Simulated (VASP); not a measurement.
# Al30Ga (a cell with a defect) in VASP: single point with PBE

Aim: the single point of Al30Ga (a cell with a defect) with PBE.

Program: VASP 6.6.1. These are calculated values, not measurements. Logs are shortened: lines on timing, memory, paths and dates and some standing lists are left out, and cuts for length are marked.

### Step 1. The cell of the first run

The cell holds a defect, 31 atoms: a = 8.100 Å, b = 8.100 Å, c = 8.100 Å, α = 90.00°, β = 90.00°, γ = 90.00°.

### Step 2. Single point, PBE

INCAR reads:

```
PREC     = Accurate       # precision mode
ENCUT    = 520            # plane-wave cutoff, eV
EDIFF    = 1E-7           # SCF threshold, eV
ISMEAR   = 0              # smearing method
SIGMA    = 0.05           # smearing width, eV
LREAL    = Auto         
LASPH    = T              # aspherical terms in the spheres
NELM     = 80             # most SCF steps
ALGO     = Normal         # electronic algorithm
ISIF     = 2              # what is computed and relaxed
LWAVE    = F              # write WAVECAR
LCHARG   = T              # write CHGCAR
GGA      = PE             # functional
LELF     = T              # ELF
LVHAR    = T            
NBANDS   = 72             # bands
```

KPOINTS reads:

```
regular mesh
0
Gamma
  3 3 3
```

POSCAR reads:

```
Al30Ga
1.0
    8.1000000000      0.0000000000      0.0000000000
    0.0000000000      8.1000000000      0.0000000000
    0.0000000000      0.0000000000      8.1000000000
Al Ga
30 1
Direct
    0.5011648148      0.0036379012     -0.0030849383
    0.7463179012      0.2487637037     -0.0029306173
    0.7497300000      0.0002140741      0.2502490123
   -0.0011845679     -0.0012858025      0.0016125926
    0.2430409877      0.2429398765      0.0162354321
    0.5068885185      0.5067869136      0.0162651852
    0.7511343210      0.7510298765      0.0014471605
    0.2489333333     -0.0083585185      0.2503097531
    0.5011096296      0.2487574074      0.2502564198
    0.7583286420      0.5009644444      0.2502071605
    0.5011532099      0.0035940741      0.5035530864
    0.7462655556      0.2487482716      0.5034480247
    0.7491523457      0.0006829630      0.7502624691
    0.0037411111      0.5010598765     -0.0030818519
    0.2488691358      0.7462135802     -0.0029266667
   -0.0082558025      0.2488302469      0.2503080247
    0.2488606173      0.5010100000      0.2502558025
    0.5010646914      0.7582223457      0.2502071605
   -0.0011179012     -0.0012238272      0.4989254321
    0.2431637037      0.2430614815      0.4843820988
    0.5069759259      0.5068708642      0.4841344444
    0.7511830864      0.7510759259      0.4990103704
    0.2526037037      0.0035222222      0.7502767901
    0.7462896296      0.4972639506      0.7502298765
    0.0003201235      0.7496219753      0.2502514815
    0.0036934568      0.5010507407      0.5035495062
    0.2488527160      0.7461622222      0.5034455556
    0.0036207407      0.2524939506      0.7502772840
    0.4973730864      0.7461895062      0.7502311111
    0.0007862963      0.7490467901      0.7502613580
    0.3749346914      0.3748366667      0.7503451852
```

Potentials or basis: VASP PAW PBE potentials, release 64 (Al, Ga_d).

Run with:

```sh
$ cat potpaw_PBE.64/Al/POTCAR potpaw_PBE.64/Ga_d/POTCAR > POTCAR
$ mpirun -np 1 vasp_std > vasp.out
```

OUTCAR:

```text
PREC = Accurate
   ENCUT = 520
   EDIFF = 1E-7
   ISMEAR = 0
   LREAL = Auto
   LASPH = T
   NELM = 80
   ISIF = 2
   GGA = PE

 ion  position               nearest neighbor table
   1  0.501  0.004  0.997-   2 2.81  13 2.83  23 2.84   9 2.86   5 2.86  18 2.86   3 2.87   7 2.88
                            29 2.89   8 2.90  15 2.92
   2  0.746  0.249  0.997-   1 2.81  13 2.83  24 2.84   9 2.85   6 2.86  16 2.86   3 2.87   4 2.88
                            28 2.89  10 2.90  14 2.92
   3  0.750  0.000  0.250-  16 2.81  18 2.81   9 2.85   4 2.85  19 2.85  22 2.85   7 2.85  25 2.87
                             2 2.87  12 2.87  11 2.87   1 2.87
   4  0.999  0.999  0.002-   5 2.80   7 2.84   3 2.85  25 2.85  16 2.86   8 2.86  13 2.87  30 2.87
                             2 2.88  15 2.88  28 2.89  23 2.89
   5  0.243  0.243  0.016-  31 2.63  16 2.78   8 2.78   4 2.80   9 2.82  17 2.82  14 2.86   1 2.86
                            23 2.90  28 2.90   6 3.02
   6  0.507  0.507  0.016-  31 2.63  18 2.78  10 2.78   7 2.80  17 2.82   9 2.82  15 2.86   2 2.86
                            29 2.90  24 2.90   5 3.02
   7  0.751  0.751  0.001-   6 2.80   4 2.84   3 2.85  25 2.85  10 2.86  18 2.86  13 2.87  30 2.87
                            14 2.88   1 2.88  29 2.89  24 2.89
   8  0.249  0.992  0.250-   5 2.78  20 2.78  18 2.78  25 2.81  27 2.86  15 2.86  19 2.86   4 2.86
                            11 2.90   1 2.90   9 2.92  16 2.95
   9  0.501  0.249  0.250-  21 2.82   6 2.82  20 2.82   5 2.82   3 2.85  12 2.85   2 2.85  11 2.86
[... 28 lines left out ...]
                             5 2.90  20 2.90  30 2.90
  24  0.746  0.497  0.750-  12 2.84   2 2.84  29 2.85  28 2.88  26 2.89  14 2.89   7 2.89  22 2.89
                            30 2.90  21 2.90   6 2.90
  25  0.000  0.750  0.250-   8 2.81  10 2.81  17 2.85   4 2.85  19 2.85  22 2.85   7 2.85   3 2.87
                            15 2.87  27 2.87  26 2.87  14 2.87
  26  0.004  0.501  0.504-  27 2.81  30 2.83  28 2.84  17 2.86  20 2.86  10 2.86  25 2.87  22 2.88
                            24 2.89  16 2.90  12 2.92
  27  0.249  0.746  0.503-  26 2.81  30 2.83  29 2.84  17 2.85  21 2.86   8 2.86  25 2.87  19 2.88
                            23 2.89  18 2.90  11 2.92
  28  0.004  0.252  0.750-  14 2.84  26 2.84  23 2.85  24 2.88   2 2.89  12 2.89  19 2.89   4 2.89
                             5 2.90  13 2.90  20 2.90
  29  0.497  0.746  0.750-  27 2.84  15 2.84  24 2.85  23 2.88  11 2.89   1 2.89   7 2.89  22 2.89
                            13 2.90  21 2.90   6 2.90
  30  0.001  0.749  0.750-  14 2.83  26 2.83  27 2.83  15 2.83   7 2.87  22 2.87   4 2.87  19 2.87
                            13 2.88  24 2.90  23 2.90
  31  0.375  0.375  0.750-  20 2.63   5 2.63   6 2.63  21 2.63

  LATTYP: Found a simple cubic cell.
 ALAT       =     8.1000000000

  Lattice vectors:

 A1 = (   8.1000000000,   0.0000000000,   0.0000000000)
 A2 = (   0.0000000000,   8.1000000000,   0.0000000000)
 A3 = (   0.0000000000,   0.0000000000,   8.1000000000)

Analysis of symmetry for initial positions (statically):
=====================================================================
 Subroutine PRICEL returns:
 Original cell was already a primitive cell.

 Routine SETGRP: Setting up the symmetry group for a
 simple cubic supercell.

 Subroutine GETGRP returns: Found  1 space group operations
 (whereof  1 operations were pure point group operations)
 out of a pool of 48 trial point group operations.

The static configuration has the point symmetry C_1 .

Analysis of symmetry for dynamics (positions and initial velocities):
=====================================================================
 Subroutine PRICEL returns:
 Original cell was already a primitive cell.

 Routine SETGRP: Setting up the symmetry group for a
 simple cubic supercell.

 Subroutine GETGRP returns: Found  1 space group operations
 (whereof  1 operations were pure point group operations)
 out of a pool of 48 trial point group operations.

The dynamic configuration has the point symmetry C_1 .

 Subroutine INISYM returns: Found  1 space group operations
 (whereof  1 operations are pure point group operations),
 and found     1 'primitive' translations

----------------------------------------------------------------------------------------

                                     Primitive cell

  volume of cell :     531.4410

  direct lattice vectors                    reciprocal lattice vectors
     8.100000000  0.000000000  0.000000000     0.123456790  0.000000000  0.000000000
     0.000000000  8.100000000  0.000000000     0.000000000  0.123456790  0.000000000
     0.000000000  0.000000000  8.100000000     0.000000000  0.000000000  0.123456790

[... 84 lines left out ...]

  Length of vectors
     0.041152263  0.041152263  0.041152263

  Shift w.r.t. Gamma in fractional coordinates (k-lattice)
     0.000000000  0.000000000  0.000000000

 Subroutine IBZKPT returns following result:
 ===========================================

 Found     14 irreducible k-points:

 Following reciprocal coordinates:
            Coordinates               Weight
  0.000000  0.000000  0.000000      1.000000
  0.333333  0.000000  0.000000      2.000000
  0.000000  0.333333  0.000000      2.000000
  0.000000  0.000000  0.333333      2.000000
  0.333333  0.333333  0.000000      2.000000
  0.000000  0.333333  0.333333      2.000000
  0.333333  0.000000  0.333333      2.000000
 -0.333333  0.333333  0.000000      2.000000
 -0.333333  0.000000  0.333333      2.000000
  0.000000 -0.333333  0.333333      2.000000
  0.333333  0.333333  0.333333      2.000000
 -0.333333  0.333333  0.333333      2.000000
 -0.333333 -0.333333  0.333333      2.000000
  0.333333 -0.333333  0.333333      2.000000
   k-points           NKPTS =     14   k-points in BZ     NKDIM =     14   number of bands    NBANDS=     72
   number of dos      NEDOS =    301   number of ions     NIONS =     31
   total plane-waves  NPLWV = 216000
   dimension x,y,z NGX =    60 NGY =   60 NGZ =   60
   dimension x,y,z NGXF=   120 NGYF=  120 NGZF=  120
   ions per type =              30   1
   NGX,Y,Z   is equivalent  to a cutoff of  12.31, 12.31, 12.31 a.u.
   NGXF,Y,Z  is equivalent  to a cutoff of  24.63, 24.63, 24.63 a.u.
 SYSTEM =  unknown system
   PREC   = accura    normal or accurate (medium, high low for compatibility)
   ISTART =      0    job   : 0-new  1-cont  2-samecut
   ICHARG =      2    charge: 1-file 2-atom 10-const
   ISPIN  =      1    spin polarized calculation?
   LNONCOLLINEAR =      F non collinear calculations
   LSORBIT =      F    spin-orbit coupling
   LASPH  =      T    aspherical Exc in radial PAW
   ENCUT  =  520.0 eV  38.22 Ry    6.18 a.u.  15.06 15.06 15.06*2*pi/ulx,y,z
   NELM   =     80;   NELMIN=  2; NELMDL= -5     # of ELM steps
   EDIFF  = 0.1E-06   stopping-criterion for ELM
   LREAL  =      T    real-space projection
   EDIFFG = 0.1E-05   stopping-criterion for IOM
   NSW    =      0    number of steps for IOM
   IBRION =     -1    ionic relax: 0-MD 1-quasi-New 2-CG
   NFREE  =      0    steps in history (QN), initial steepest desc. (CG)
   ISIF   =      2    stress and relaxation
   ISYM   =      2    0-nonsym 1-usesym 2-fastsym
   POTIM  = 0.5000    time-step for ionic-motion
   TEBEG  =    0.0;   TEEND  =   0.0 temperature during run
   PSTRESS=    0.0 pullay stress
   NELECT =     103.0000    total number of electrons
   NUPDOWN=      -1.0000    fix difference up-down
   EMIN   =  10.00;   EMAX   =-10.00  energy-range for DOS
   EFERMI =   0.00;   METHOD = LEGACY
   ISMEAR =     0;   SIGMA  =   0.05  broadening in eV -4-tet -1-fermi 0-gaus
   EFERMI_NEDOS =   21; number of points for ismear=-14 and -15
   IALGO  =     38    algorithm
   IMIX   =      4    mixing-type and parameters
     AMIX     =   0.40;   BMIX     =  1.00
     AMIX_MAG =   1.60;   BMIX_MAG =  1.00
  volume/ion in A,a.u.               =      17.14       115.69
  Fermi-wavevector in a.u.,A,eV,Ry     =   0.947405  1.790335 12.212259  0.897576
  Thomas-Fermi vector in A             =   2.075495
   LORBIT       =      0    0 simple, 1 ext, 2 COOP (PROOUT), +10 PAW based schemes
   GGA     = PE    functional components
   LHFCALC =     F    Hartree Fock is set to
   AEXX    =    0.0000 exact exchange contribution
   IVDW    =     0    specifies the selected vdW correction
   LEPSILON=     F    determine dielectric tensor
   LRPA    =     F    only Hartree local field effects (RPA)
 non-spin polarized calculation
 Gauss-broadening in eV      SIGMA  =   0.05
  energy-cutoff  :      520.00
  volume of cell :      531.44
 maximum number of plane-waves:     14358
   NGX = 31   NGY = 31   NGZ = 31

 number of electron     103.0000021 magnetization

 Free energy of the ion-electron system (eV)
  ---------------------------------------------------
  ext. energy  EPLUGINS =         0.00000000
  ---------------------------------------------------
  free energy    TOTEN  =      -114.64925794 eV

  energy without entropy =     -114.63371876  energy(sigma->0) =     -114.64148835

 E-fermi :   7.4342     XC(G=0): -10.0782

 val. band max:        7.4216744083   @ k =  -0.3333  -0.3333   0.3333
 cond. band min:       7.4381486316   @ k =   0.3333   0.0000   0.0000
 fundamental gap:      0.0164742233
 Fermi energy:         7.4342121893

 k-point     1 :       0.0000    0.0000    0.0000
  band No.  band energies     occupation
      1      -7.5231      2.00000
      2      -7.5066      2.00000
      3      -7.4999      2.00000
      4      -7.4795      2.00000
      5      -7.4632      2.00000
      6      -3.4211      2.00000
[... 913 lines left out ...]
     62       9.2468      0.00000
     63       9.4650      0.00000
 [bands above 63 left out]

------------------------ aborting loop because EDIFF is reached ----------------------------------------

  FORCE on cell =-STRESS in cart. coord.  units (eV):
  Direction    XX          YY          ZZ          XY          YZ          ZX
  --------------------------------------------------------------------------------------
  -------------------------------------------------------------------------------------
  Total       -2.5646030     -2.5658379     -0.4575796      0.2112993     -0.0003899     -0.0015142
  in kB       -7.7317119     -7.7354352     -1.3795016      0.6370207     -0.0011756     -0.0045649
  external PRESSURE =      -5.6155495 kB  Pullay stress =       0.0000000 kB

 VOLUME and BASIS-vectors are now :
 -----------------------------------------------------------------------------
  energy-cutoff  :      520.00
  volume of cell :      531.44
      direct lattice vectors                 reciprocal lattice vectors
     8.100000000  0.000000000  0.000000000     0.123456790  0.000000000  0.000000000
     0.000000000  8.100000000  0.000000000     0.000000000  0.123456790  0.000000000
     0.000000000  0.000000000  8.100000000     0.000000000  0.000000000  0.123456790

 POSITION                                       TOTAL-FORCE (eV/Angst)
 -----------------------------------------------------------------------------------
      4.05943      0.02947      8.07501        -0.002297     -0.000511     -0.000502
      6.04517      2.01499      8.07626         0.000683      0.002286     -0.004917
      6.07281      0.00173      2.02702        -0.001913     -0.001769      0.001921
      8.09041      8.08958      0.01306        -0.002454     -0.002427      0.001520
      1.96863      1.96781      0.13151        -0.000541     -0.000247      0.005635
      4.10580      4.10497      0.13175         0.000249      0.000470      0.002409
[... 23 lines left out ...]
      0.00637      6.06728      6.07712         0.005043     -0.002400      0.001618
      3.03697      3.03618      6.07780         0.004261      0.004139     -0.005214
 -----------------------------------------------------------------------------------
    total drift:                                0.000358     -0.000285     -0.000822

  FREE ENERGIE OF THE ION-ELECTRON SYSTEM (eV)
  ---------------------------------------------------
  free  energy   TOTEN  =      -114.6492579400 eV

  energy  without entropy=     -114.6337187587  energy(sigma->0) =     -114.64148835
```

Run time: 20 min. Hardware: 1 thread of Intel Xeon 8259CL, shared host; peak memory 0.67 GiB.

Results:

```
Free energy            : -114.6493 eV
Pressure               : -0.6 GPa
Largest force          : 0.010 eV/Å
Band gap on the k mesh : zero (an odd number of electrons rules out a gap without spin polarisation)
```

Forces in eV/Å, atoms in the order of the input:
```
Al  -0.002 -0.001 -0.001
Al   0.001  0.002 -0.005
Al  -0.002 -0.002  0.002
Al  -0.002 -0.002  0.002
Al  -0.001  0.000  0.006
Al   0.000  0.000  0.002
Al   0.004  0.004  0.007
Al   0.001  0.000 -0.002
Al   0.000 -0.003  0.001
Al   0.002  0.001 -0.001
Al  -0.001  0.000  0.002
Al   0.001  0.001  0.005
Al  -0.002  0.006  0.002
Al  -0.001 -0.002 -0.001
Al   0.002  0.001 -0.005
Al   0.000  0.001 -0.002
Al  -0.003  0.001  0.001
Al   0.002  0.002 -0.001
Al  -0.005 -0.005 -0.002
Al  -0.002 -0.001 -0.008
Al  -0.004 -0.003  0.003
Al   0.005  0.005 -0.007
Al   0.003 -0.002 -0.002
Al   0.001 -0.006 -0.001
Al  -0.001 -0.002  0.002
Al   0.000 -0.003  0.002
Al   0.001  0.001  0.004
Al  -0.001  0.003 -0.001
Al  -0.006  0.000  0.000
Al   0.005 -0.002  0.002
Ga   0.004  0.004 -0.005
```

Levels at points of the mesh, in eV from the Fermi level:
| k point | band 50 | band 51 | band 52 | band 53 | band 54 | band 55 |
| --- | --- | --- | --- | --- | --- | --- |
| (0.00, 0.00, 0.00) | -0.16 | 0.13 | 0.38 | 0.49 | 0.57 | 0.59 |
